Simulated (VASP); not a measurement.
# Li (P6_3/mmc) in VASP: further runs, part 2 of 2

VASP 6.6.1. The steps go on from the part before.

## Step 4: Electric field gradients, PBE (20.92 Å³/atom)

This run uses another cell than the first one, of 20.92 Å³/atom.

INCAR reads:

```
SYSTEM = Li
PREC = Accurate ; ENCUT = 520
EDIFF = 1E-8 ; ISMEAR = -1
SIGMA = 0.03 ; LREAL = .False.
LASPH = .True. ; NELM = 100
ALGO = Normal ; ISIF = 2
LWAVE = .False. ; LCHARG = .False.
GGA = PE ; LEFG = .True.
NBANDS = 10
```

KPOINTS reads:

```
regular mesh
0
Gamma
  15 15 8
  0 0 0
```

POSCAR reads:

```
Li
1.0
    3.0901223134      0.0000000000      0.0000000000
   -1.5450611567      2.6761244242      0.0000000000
    0.0000000000      0.0000000000      5.0588177620
Li
2
Direct
    0.3333333333      0.6666666667      0.2500000000
    0.6666666667      0.3333333333      0.7500000000
```

Potentials or basis: VASP PAW PBE potentials, release 64 (Li_sv).

Command:

```console
$ cat potpaw_PBE.64/Li_sv/POTCAR > POTCAR
$ mpirun -np 1 vasp_std > vasp.out
```

OUTCAR:

```text
SYSTEM = Li
   PREC = Accurate
   ENCUT = 520
   EDIFF = 1E-8
   ISMEAR = -1
   LREAL = .False.
   LASPH = .True.
   NELM = 100
   ISIF = 2
   GGA = PE

 ion  position               nearest neighbor table
   1  0.333  0.667  0.250-
   2  0.667  0.333  0.750-

  LATTYP: Found a hexagonal cell.
 ALAT       =     3.0901223134
 C/A-ratio  =     1.6370930497

  Lattice vectors:

 A1 = (   3.0901223134,   0.0000000000,   0.0000000000)
 A2 = (  -1.5450611567,   2.6761244242,   0.0000000000)
 A3 = (   0.0000000000,   0.0000000000,   5.0588177620)

Analysis of symmetry for initial positions (statically):
=====================================================================
 Subroutine PRICEL returns:
 Original cell was already a primitive cell.

 Routine SETGRP: Setting up the symmetry group for a
[... 503 lines left out ...]
  energy-cutoff  :      520.00
  volume of cell :       41.83
      direct lattice vectors                 reciprocal lattice vectors
     3.090122313  0.000000000  0.000000000     0.323611786  0.186837352  0.000000000
    -1.545061157  2.676124424  0.000000000     0.000000000  0.373674703  0.000000000
     0.000000000  0.000000000  5.058817762     0.000000000  0.000000000  0.197674644

 POSITION                                       TOTAL-FORCE (eV/Angst)
 -----------------------------------------------------------------------------------
     -0.00000      1.78408      1.26470         0.000000      0.000000      0.000000
      1.54506      0.89204      3.79411        -0.000000      0.000000      0.000000
 -----------------------------------------------------------------------------------
    total drift:                               -0.000000      0.000000      0.000000

  FREE ENERGIE OF THE ION-ELECTRON SYSTEM (eV)
  ---------------------------------------------------
  free  energy   TOTEN  =        -3.8108644862 eV

  energy  without entropy=       -3.8076045489  energy(sigma->0) =       -3.80923452

 Electric field gradients (V/A^2)
---------------------------------------------------------------------
 ion       V_xx      V_yy      V_zz      V_xy      V_xz      V_yz
---------------------------------------------------------------------
   1       0.007     0.007    -0.014     0.000     0.000    -0.000
   2       0.007     0.007    -0.014     0.000    -0.000     0.000
---------------------------------------------------------------------

 Electric field gradients after diagonalization (V/A^2)
 (convention: |V_zz| > |V_xx| > |V_yy|)
----------------------------------------------------------------------
 ion       V_xx      V_yy      V_zz     asymmetry (V_yy - V_xx)/ V_zz
----------------------------------------------------------------------
   1       0.007     0.007    -0.014       0.016
   2       0.007     0.007    -0.014       0.016
----------------------------------------------------------------------

           NMR quadrupolar parameters

 Cq : quadrupolar parameter    Cq=e*Q*V_zz/h
 eta: asymmetry parameters     (V_yy - V_xx)/ V_zz
 Q  : nuclear electric quadrupole moment in mb (millibarn)
----------------------------------------------------------------------
 ion       Cq(MHz)       eta       Q (mb)
----------------------------------------------------------------------
   1      -0.000       0.016       1.000
   2      -0.000       0.016       1.000
----------------------------------------------------------------------
```

OSZICAR:

```text
N       E                     dE             d eps       ncg     rms          rms(c)
DAV:   1     0.175521894242E+02    0.17552E+02   -0.32480E+03  2708   0.563E+02
DAV:   2    -0.879382714650E+00   -0.18432E+02   -0.17840E+02  3412   0.109E+02
DAV:   3    -0.377219823369E+01   -0.28928E+01   -0.28798E+01  4578   0.324E+01
DAV:   4    -0.381404331528E+01   -0.41845E-01   -0.41779E-01  3520   0.453E+00
DAV:   5    -0.381439740430E+01   -0.35409E-03   -0.35408E-03  3682   0.416E-01    0.332E-01
DAV:   6    -0.381201940035E+01    0.23780E-02   -0.58811E-04  4784   0.113E-01    0.188E-01
DAV:   7    -0.381087248160E+01    0.11469E-02   -0.12578E-03  5224   0.163E-01    0.369E-02
DAV:   8    -0.381087434755E+01   -0.18660E-05   -0.17641E-05  3072   0.380E-02    0.215E-03
DAV:   9    -0.381086756799E+01    0.67796E-05   -0.11159E-06  4704   0.106E-02    0.600E-04
DAV:  10    -0.381086457113E+01    0.29969E-05   -0.60780E-08  3160   0.190E-03    0.182E-04
DAV:  11    -0.381086445155E+01    0.11958E-06   -0.48024E-09  2160   0.595E-04    0.625E-05
DAV:  12    -0.381086450237E+01   -0.50823E-07   -0.13165E-09  1654   0.344E-04    0.201E-05
DAV:  13    -0.381086447884E+01    0.23528E-07   -0.22504E-10  1536   0.170E-04    0.822E-06
DAV:  14    -0.381086448619E+01   -0.73537E-08   -0.45455E-11  1506   0.735E-05
   1 F= -.38108645E+01 E0= -.38092345E+01  d E =-.325994E-02
```

Run time: 16 s. Hardware: 1 thread of Intel Xeon 6975P-C (Granite Rapids), shared host; peak memory 0.17 GiB.

Results:

```
Free energy                             : -3.8109 eV
Band gap on the k mesh                  : zero (bands 3 and 4 overlap by 4.55 eV)
Largest electric field gradient by atom : under 0.05 V/Å² on every atom
```

Caveat: the cutoff is under 1.25 times the usual one of these potentials, so pressure, stress and relaxed cells hold a basis-set (Pulay) error.

## Step 5: Electric field gradients, PBE

This run uses another cell than the first one, of 21.34 Å³/atom.

INCAR reads:

```
PREC = Accurate ; ENCUT = 520
EDIFF = 1E-8 ; ISMEAR = -1
SIGMA = 0.03 ; LREAL = False
LASPH = True ; NELM = 60
ALGO = Normal ; ISIF = 2
LWAVE = False ; LCHARG = False
GGA = PE ; LEFG = True
NBANDS = 10
```

KPOINTS reads:

```
regular mesh
0
Gamma
  15 15 8
```

POSCAR reads:

```
Li
1.0
    3.1110021516      0.0000000000      0.0000000000
   -1.5555010758      2.6942068945      0.0000000000
    0.0000000000      0.0000000000      5.0930000000
Li
2
Direct
    0.3333333333      0.6666666667      0.2500000000
    0.6666666667      0.3333333333      0.7500000000
```

Potentials or basis: VASP PAW PBE potentials, release 64 (Li_sv).

Command:

```console
$ cat potpaw_PBE.64/Li_sv/POTCAR > POTCAR
$ mpirun -np 1 vasp_std > vasp.out
```

OUTCAR:

```text
PREC = Accurate
   ENCUT = 520
   EDIFF = 1E-8
   ISMEAR = -1
   LREAL = False
   LASPH = True
   NELM = 60
   ISIF = 2
   GGA = PE

 ion  position               nearest neighbor table
   1  0.333  0.667  0.250-
   2  0.667  0.333  0.750-

  LATTYP: Found a hexagonal cell.
 ALAT       =     3.1110021516
 C/A-ratio  =     1.6370930497

  Lattice vectors:

 A1 = (   3.1110021516,   0.0000000000,   0.0000000000)
 A2 = (  -1.5555010758,   2.6942068945,   0.0000000000)
 A3 = (   0.0000000000,   0.0000000000,   5.0930000000)
[... 523 lines left out ...]

  FREE ENERGIE OF THE ION-ELECTRON SYSTEM (eV)
  ---------------------------------------------------
  free  energy   TOTEN  =        -3.8080854158 eV

  energy  without entropy=       -3.8048237131  energy(sigma->0) =       -3.80645456

 Electric field gradients (V/A^2)
---------------------------------------------------------------------
 ion       V_xx      V_yy      V_zz      V_xy      V_xz      V_yz
---------------------------------------------------------------------
   1       0.008     0.007    -0.015    -0.001     0.000    -0.000
   2       0.008     0.007    -0.015    -0.001    -0.000     0.000
---------------------------------------------------------------------

 Electric field gradients after diagonalization (V/A^2)
 (convention: |V_zz| > |V_xx| > |V_yy|)
----------------------------------------------------------------------
 ion       V_xx      V_yy      V_zz     asymmetry (V_yy - V_xx)/ V_zz
----------------------------------------------------------------------
   1       0.009     0.006    -0.015       0.177
   2       0.009     0.006    -0.015       0.177
----------------------------------------------------------------------

           NMR quadrupolar parameters

 Cq : quadrupolar parameter    Cq=e*Q*V_zz/h
 eta: asymmetry parameters     (V_yy - V_xx)/ V_zz
 Q  : nuclear electric quadrupole moment in mb (millibarn)
----------------------------------------------------------------------
 ion       Cq(MHz)       eta       Q (mb)
----------------------------------------------------------------------
   1      -0.000       0.177       1.000
   2      -0.000       0.177       1.000
----------------------------------------------------------------------
```

Run time: 18 s. Hardware: 1 thread of Intel Xeon 6975P-C (Granite Rapids), shared host; peak memory 0.16 GiB.

What came out:

- Free energy: -3.8081 eV
- Band gap on the k mesh: zero (bands 3 and 4 overlap by 4.51 eV)
- Largest electric field gradient by atom: under 0.05 V/Å² on every atom

Levels at points of the mesh, in eV from the Fermi level:
| k point | band 1 | band 2 | band 3 | band 4 | band 5 | band 6 | band 7 |
| --- | --- | --- | --- | --- | --- | --- | --- |
| (0.00, 0.00, 0.00) | -46.62 | -46.60 | -3.49 | -0.01 | 2.74 | 12.04 | 12.04 |
| (0.00, 0.00, 0.50) | -46.61 | -46.61 | -2.41 | -2.41 | 7.65 | 7.65 | 12.91 |

Caveat: the cutoff is under 1.25 times the usual one of these potentials, so pressure, stress and relaxed cells hold a basis-set (Pulay) error.

## Step 6: Summary

| cell | gap on the mesh (eV) |
| --- | --- |
| a = 3.048, b = 3.048, c = 4.990 Å, angles 90.0, 90.0, 120.0°, 2 atoms | none |
| a = 3.090, b = 3.090, c = 5.059 Å, angles 90.0, 90.0, 120.0°, 2 atoms | none |
| a = 3.111, b = 3.111, c = 5.093 Å, angles 90.0, 90.0, 120.0°, 2 atoms | none |

Alike in all rows: task electric field gradients; level PBE; potentials or basis VASP PAW PBE potentials, release 64 (Li_sv); no spin polarisation; k mesh 15 × 15 × 8; cutoff (eV) 520; smearing fermi-dirac 0.03 eV.

Caveats: the cutoff is under 1.25 times the usual one of these potentials, so pressure, stress and relaxed cells hold a basis-set (Pulay) error.

Total energies depend on the potentials used, so only differences within one code and one set of settings carry meaning.
